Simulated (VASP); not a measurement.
# Au3S (Fm-3m) in VASP: single point with PBE

Aim: the single point of Au3S with PBE.

Everything below comes from runs of VASP 6.6.1. Logs are shortened: lines on timing, memory, paths and dates and some standing lists are left out, and cuts for length are marked.

## Step 1: The cell of the first run

It takes space group Fm-3m (No. 225, cubic). The conventional cell has a = 6.617 Å, b = 6.617 Å, c = 6.617 Å, α = 90.00°, β = 90.00°, γ = 90.00°. S (site symmetry m-3m) has 14 Au at 2.87 to 3.31 Å within 3.8 Å. Within 3.8 Å of Au (site symmetry m-3m) lie 8 Au at 2.87 Å and 6 S at 3.31 Å. Au (site symmetry -43m) has 4 S at 2.87 Å and 10 Au at 2.87 to 3.31 Å within 3.8 Å.

## Step 2: Single point, PBE

The input, INCAR:

```
  PREC = Accurate
  ENCUT = 500
  EDIFF = 1E-6
  ISMEAR = 0
  SIGMA = 0.1
  LREAL = False
  LASPH = True
  NELM = 120
  ALGO = Normal
  ISIF = 2
  LWAVE = False
  LCHARG = False
  GGA = PE
  NBANDS = 28
  GGA_COMPAT = False
```

The input, KPOINTS:

```
Automatic mesh
0
Gamma
  12 12 12
```

The input, POSCAR:

```
Au3S
1.0
    0.0000000000      3.3087306632      3.3087306632
    3.3087306632      0.0000000000      3.3087306632
    3.3087306632      3.3087306632      0.0000000000
S Au
1 3
Direct
    0.0000000000      0.0000000000      0.0000000000
    0.5000000000      0.5000000000      0.5000000000
    0.2500000000      0.2500000000      0.2500000000
    0.7500000000      0.7500000000      0.7500000000
```

Potentials or basis: VASP PAW PBE potentials, release 64 (S, Au).

Launch:

```console
> cat potpaw_PBE.64/S/POTCAR potpaw_PBE.64/Au/POTCAR > POTCAR
> mpirun -np 1 vasp_std > vasp.out
```

OUTCAR:

```text
PREC = Accurate
   ENCUT = 500
   EDIFF = 1E-6
   ISMEAR = 0
   LREAL = False
   LASPH = True
   NELM = 120
   ISIF = 2
   GGA = PE

 ion  position               nearest neighbor table
   1  0.000  0.000  0.000-   4 2.87   4 2.87   4 2.87   3 2.87   3 2.87   3 2.87   4 2.87   3 2.87

   2  0.500  0.500  0.500-   3 2.87   3 2.87   3 2.87   4 2.87   4 2.87   4 2.87   4 2.87   3 2.87

   3  0.250  0.250  0.250-   1 2.87   1 2.87   1 2.87   2 2.87   2 2.87   2 2.87   2 2.87   1 2.87
                             4 3.31   4 3.31   4 3.31   4 3.31   4 3.31   4 3.31
   4  0.750  0.750  0.750-   2 2.87   2 2.87   2 2.87   1 2.87   1 2.87   1 2.87   2 2.87   1 2.87
                             3 3.31   3 3.31   3 3.31   3 3.31   3 3.31   3 3.31

  LATTYP: Found a face centered cubic cell.
 ALAT       =     6.6174613264

  Lattice vectors:

 A1 = (   0.0000000000,   3.3087306632,   3.3087306632)
 A2 = (   3.3087306632,   0.0000000000,   3.3087306632)
 A3 = (   3.3087306632,   3.3087306632,   0.0000000000)

Analysis of symmetry for initial positions (statically):
=====================================================================
 Subroutine PRICEL returns:
 Original cell was already a primitive cell.

 Routine SETGRP: Setting up the symmetry group for a
 face centered cubic supercell.

 Subroutine GETGRP returns: Found 48 space group operations
 (whereof 48 operations were pure point group operations)
 out of a pool of 48 trial point group operations.

The static configuration has the point symmetry O_h .

Analysis of symmetry for dynamics (positions and initial velocities):
=====================================================================
 Subroutine PRICEL returns:
 Original cell was already a primitive cell.

 Routine SETGRP: Setting up the symmetry group for a
 face centered cubic supercell.

 Subroutine GETGRP returns: Found 48 space group operations
 (whereof 48 operations were pure point group operations)
 out of a pool of 48 trial point group operations.

The dynamic configuration has the point symmetry O_h .

 Subroutine INISYM returns: Found 48 space group operations
 (whereof 48 operations are pure point group operations),
 and found     1 'primitive' translations

----------------------------------------------------------------------------------------

                                     Primitive cell

  volume of cell :      72.4460

  direct lattice vectors                    reciprocal lattice vectors
     0.000000000  3.308730663  3.308730663    -0.151115352  0.151115352  0.151115352
     3.308730663  0.000000000  3.308730663     0.151115352 -0.151115352  0.151115352
     3.308730663  3.308730663  0.000000000     0.151115352  0.151115352 -0.151115352

  length of vectors
     4.679251778  4.679251778  4.679251778     0.261739468  0.261739468  0.261739468

  position of ions in fractional coordinates (direct lattice)
     0.000000000  0.000000000  0.000000000
     0.500000000  0.500000000  0.500000000
     0.250000000  0.250000000  0.250000000
     0.750000000  0.750000000  0.750000000

  ion indices of the primitive-cell ions
   primitive index   ion index
                 1           1
                 2           2
                 3           3
                 4           4

----------------------------------------------------------------------------------------

 KPOINTS: Automatic mesh

Automatic generation of k-mesh.
 Grid dimensions read from file:
 generate k-points for:   12   12   12

 Generating k-lattice:

  Cartesian coordinates                     Fractional coordinates (reciprocal lattice)
    -0.012592946  0.012592946  0.012592946     0.083333333  0.000000000  0.000000000
     0.012592946 -0.012592946  0.012592946     0.000000000  0.083333333  0.000000000
     0.012592946  0.012592946 -0.012592946     0.000000000  0.000000000  0.083333333

  Length of vectors
     0.021811622  0.021811622  0.021811622

  Shift w.r.t. Gamma in fractional coordinates (k-lattice)
     0.000000000  0.000000000  0.000000000

 Subroutine IBZKPT returns following result:
 ===========================================

 Found     72 irreducible k-points:

 Following reciprocal coordinates:
            Coordinates               Weight
  0.000000  0.000000  0.000000      1.000000
  0.083333  0.000000  0.000000      8.000000
  0.166667  0.000000  0.000000      8.000000
  0.250000  0.000000  0.000000      8.000000
  0.333333  0.000000  0.000000      8.000000
  0.416667  0.000000  0.000000      8.000000
[... 16 lines left out ...]
  0.500000  0.166667  0.000000     24.000000
 -0.416667  0.166667  0.000000     24.000000
 [... further k-points ...]
   k-points           NKPTS =     72   k-points in BZ     NKDIM =     72   number of bands    NBANDS=     28
   number of dos      NEDOS =    301   number of ions     NIONS =      4
   total plane-waves  NPLWV =  46656
   dimension x,y,z NGX =    36 NGY =   36 NGZ =   36
   dimension x,y,z NGXF=    72 NGYF=   72 NGZF=   72
   ions per type =               1   3
   NGX,Y,Z   is equivalent  to a cutoff of  12.79, 12.79, 12.79 a.u.
   NGXF,Y,Z  is equivalent  to a cutoff of  25.58, 25.58, 25.58 a.u.
 SYSTEM =  unknown system
   PREC   = accura    normal or accurate (medium, high low for compatibility)
   ISTART =      0    job   : 0-new  1-cont  2-samecut
   ICHARG =      2    charge: 1-file 2-atom 10-const
   ISPIN  =      1    spin polarized calculation?
   LNONCOLLINEAR =      F non collinear calculations
   LSORBIT =      F    spin-orbit coupling
   LASPH  =      T    aspherical Exc in radial PAW
   ENCUT  =  500.0 eV  36.75 Ry    6.06 a.u.   8.53  8.53  8.53*2*pi/ulx,y,z
   NELM   =    120;   NELMIN=  2; NELMDL= -5     # of ELM steps
   EDIFF  = 0.1E-05   stopping-criterion for ELM
   LREAL  =      F    real-space projection
   EDIFFG = 0.1E-04   stopping-criterion for IOM
   NSW    =      0    number of steps for IOM
   IBRION =     -1    ionic relax: 0-MD 1-quasi-New 2-CG
   NFREE  =      0    steps in history (QN), initial steepest desc. (CG)
   ISIF   =      2    stress and relaxation
   ISYM   =      2    0-nonsym 1-usesym 2-fastsym
   POTIM  = 0.5000    time-step for ionic-motion
   TEBEG  =    0.0;   TEEND  =   0.0 temperature during run
   PSTRESS=    0.0 pullay stress
   NELECT =      39.0000    total number of electrons
   NUPDOWN=      -1.0000    fix difference up-down
   EMIN   =  10.00;   EMAX   =-10.00  energy-range for DOS
   EFERMI =   0.00;   METHOD = LEGACY
   ISMEAR =     0;   SIGMA  =   0.10  broadening in eV -4-tet -1-fermi 0-gaus
   EFERMI_NEDOS =   21; number of points for ismear=-14 and -15
   IALGO  =     38    algorithm
   IMIX   =      4    mixing-type and parameters
     AMIX     =   0.40;   BMIX     =  1.00
     AMIX_MAG =   1.60;   BMIX_MAG =  1.00
  volume/ion in A,a.u.               =      18.11       122.22
  Fermi-wavevector in a.u.,A,eV,Ry     =   1.331757  2.516656 24.130972  1.773576
  Thomas-Fermi vector in A             =   2.460744
   LORBIT       =      0    0 simple, 1 ext, 2 COOP (PROOUT), +10 PAW based schemes
   GGA     = PE    functional components
   LHFCALC =     F    Hartree Fock is set to
   AEXX    =    0.0000 exact exchange contribution
   IVDW    =     0    specifies the selected vdW correction
   LEPSILON=     F    determine dielectric tensor
   LRPA    =     F    only Hartree local field effects (RPA)
 non-spin polarized calculation
 Gauss-broadening in eV      SIGMA  =   0.10
  energy-cutoff  :      500.00
  volume of cell :       72.45
 maximum number of plane-waves:      1868
 NGX is ok and might be reduce to    36
   NGX = 17   NGY = 17   NGZ = 17

 number of electron      38.9999996 magnetization

 Free energy of the ion-electron system (eV)
  ---------------------------------------------------
  ext. energy  EPLUGINS =         0.00000000
  ---------------------------------------------------
  free energy    TOTEN  =       -12.22992567 eV

  energy without entropy =      -12.21357053  energy(sigma->0) =      -12.22174810

 E-fermi :   7.5925     XC(G=0): -11.8835

 val. band max:        7.5918464033   @ k =   0.5000   0.0000   0.0000
 cond. band min:       7.6067463578   @ k =   0.5000   0.4167   0.0833
 fundamental gap:      0.0148999545
 Fermi energy:         7.5925150809

 k-point     1 :       0.0000    0.0000    0.0000
  band No.  band energies     occupation
      1      -5.5962      2.00000
      2       2.1052      2.00000
      3       2.1052      2.00000
      4       2.1052      2.00000
      5       2.3469      2.00000
      6       2.3469      2.00000
[... 20 lines left out ...]
     27      14.7644      0.00000
     28      14.7659      0.00000

 k-point     2 :       0.0833    0.0000    0.0000
  band No.  band energies     occupation
      1      -5.5653      2.00000
      2       1.6869      2.00000
      3       2.0515      2.00000
      4       2.0515      2.00000
      5       2.4573      2.00000
      6       2.4573      2.00000
[... 20 lines left out ...]
     27      14.8074      0.00000
     28      16.2729      0.00000

 k-point     3 :       0.1667    0.0000    0.0000
  band No.  band energies     occupation
      1      -5.4797      2.00000
      2       1.2657      2.00000
      3       1.9989      2.00000
      4       1.9989      2.00000
      5       2.6609      2.00000
      6       2.6609      2.00000
[... 20 lines left out ...]
     27      14.9741      0.00000
     28      18.1264      0.00000

 k-point     4 :       0.2500    0.0000    0.0000
  band No.  band energies     occupation
      1      -5.3598      2.00000
      2       0.9762      2.00000
      3       1.9953      2.00000
      4       1.9953      2.00000
      5       2.8354      2.00000
      6       2.8354      2.00000
[... 20 lines left out ...]
     27      16.1381      0.00000
     28      19.6149      0.00000

 k-point     5 :       0.3333    0.0000    0.0000
  band No.  band energies     occupation
      1      -5.2362      2.00000
      2       0.7911      2.00000
      3       2.0314      2.00000
      4       2.0314      2.00000
      5       2.8056      2.00000
      6       2.8976      2.00000
[... 20 lines left out ...]
     27      16.7992      0.00000
     28      19.1196      0.00000

 k-point     6 :       0.4167    0.0000    0.0000
  band No.  band energies     occupation
      1      -5.1430      2.00000
      2       0.6776      2.00000
      3       2.0785      2.00000
      4       2.0785      2.00000
      5       2.7474      2.00000
      6       2.8969      2.00000
[... 463 lines left out ...]
      5       2.7128      2.00000
      6       2.7834      2.00000
[... 20 lines left out ...]
     27      17.1973      0.00000
     28      18.7522      0.00000

 k-point    22 :       0.4167    0.1667    0.0000
  band No.  band energies     occupation
      1      -5.1553      2.00000
      2       0.7641      2.00000
      3       2.0807      2.00000
      4       2.3140      2.00000
      5       2.6542      2.00000
      6       2.8403      2.00000
[... 20 lines left out ...]
     27      17.2966      0.00000
     28      18.5635      0.00000

 k-point    23 :       0.5000    0.1667    0.0000
  band No.  band energies     occupation
      1      -5.0931      2.00000
      2       0.8266      2.00000
      3       1.9637      2.00000
      4       2.2850      2.00000
      5       2.6482      2.00000
      6       2.8551      2.00000
[... 20 lines left out ...]
     27      17.1422      0.00000
     28      18.1639      0.00000

 k-point    24 :      -0.4167    0.1667    0.0000
  band No.  band energies     occupation
      1      -5.0839      2.00000
      2       0.8642      2.00000
      3       1.9774      2.00000
      4       2.1945      2.00000
      5       2.6239      2.00000
      6       2.8665      2.00000
[... 20 lines left out ...]
     27      17.3569      0.00000
     28      18.6886      0.00000

 [... further k-points ...]
[... 5 lines left out ...]
  --------------------------------------------------------------------------------------
  -------------------------------------------------------------------------------------
  Total       -0.0902013     -0.0902013     -0.0902013      0.0000000      0.0000000     -0.0000000
  in kB       -1.9948459     -1.9948459     -1.9948459      0.0000000      0.0000000     -0.0000000
  external PRESSURE =      -1.9948459 kB  Pullay stress =       0.0000000 kB

 VOLUME and BASIS-vectors are now :
 -----------------------------------------------------------------------------
  energy-cutoff  :      500.00
  volume of cell :       72.45
      direct lattice vectors                 reciprocal lattice vectors
     0.000000000  3.308730663  3.308730663    -0.151115352  0.151115352  0.151115352
     3.308730663  0.000000000  3.308730663     0.151115352 -0.151115352  0.151115352
     3.308730663  3.308730663  0.000000000     0.151115352  0.151115352 -0.151115352

 POSITION                                       TOTAL-FORCE (eV/Angst)
 -----------------------------------------------------------------------------------
      0.00000      0.00000      0.00000         0.000000      0.000000     -0.000000
      3.30873      3.30873      3.30873         0.000000     -0.000000     -0.000000
      1.65437      1.65437      1.65437        -0.000000     -0.000000     -0.000000
      4.96310      4.96310      4.96310         0.000000      0.000000      0.000000
 -----------------------------------------------------------------------------------
    total drift:                                0.000000      0.000000      0.000000

  FREE ENERGIE OF THE ION-ELECTRON SYSTEM (eV)
  ---------------------------------------------------
  free  energy   TOTEN  =       -12.2299256711 eV

  energy  without entropy=      -12.2135705266  energy(sigma->0) =      -12.22174810
```

Run time: 97 s. Hardware: 1 thread of Intel Xeon (Emerald Rapids), shared host; peak memory 0.27 GiB.

What came out:

```
Free energy            : -12.2299 eV
Pressure               : -0.2 GPa
Band gap on the k mesh : zero (an odd number of electrons rules out a gap without spin polarisation)
```

Caveat: spin-orbit coupling is left out, which moves the levels of the heavy elements.
